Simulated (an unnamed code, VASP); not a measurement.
# ReP2 in VASP and in the unnamed code

```
CELL_PARAMETERS angstrom
3.50547 0.00000 0.00000
-1.75274 3.03583 0.00000
0.00000 0.00000 5.51072
ATOMIC_POSITIONS crystal
Re 0.00000 0.00000 0.50000
P 0.00000 0.00000 0.20789
P 0.00000 0.00000 0.79211
```

Alike in both runs: task single point; functional PBE; k mesh 6 × 6 × 4; occupations gaussian, width 0.1 eV; no spin polarisation.

```csv
,VASP,unnamed code
version,VASP 6.6.1,unnamed code
potentials or method,"VASP PAW PBE potentials, release 64 (Re, P)","scalar-relativistic, plane waves, PAW"
plane-wave cutoff (eV),520,420
valence electrons in the cell,17,25
```

```csv
,VASP,unnamed code,unnamed code less VASP
gap on the k mesh at the Fermi level (eV),none,none,-
rms of the force components (eV/Å),19.299,19.455,+0.1568
```

Atom by atom the forces differ by 0.157 eV/Å (rms over components). A gap of «none» marks a metal or a gap that the smearing closes. With one functional, cell and mesh, what is left measures potentials, basis and numerics. VASP's potentials hold 17 valence electrons a cell and the unnamed code's 25, so a difference there can come from the potentials and not from the codes.

Neither program's run includes spin-orbit coupling.

Run times:

- unnamed code: 0.84 s of wall time on 1 thread of an Intel Xeon 6975P-C (Granite Rapids), started by `dft run input.yaml --threads 1 --pin off --max-ram 2560MiB --backend cpu --events-out ev --progress --plain --runs-dir out`.

Each time is that of a single run on a shared host, so it is rough. A time includes anything else that the run computed. The unnamed code was a development build. These times show the scale of the cost.
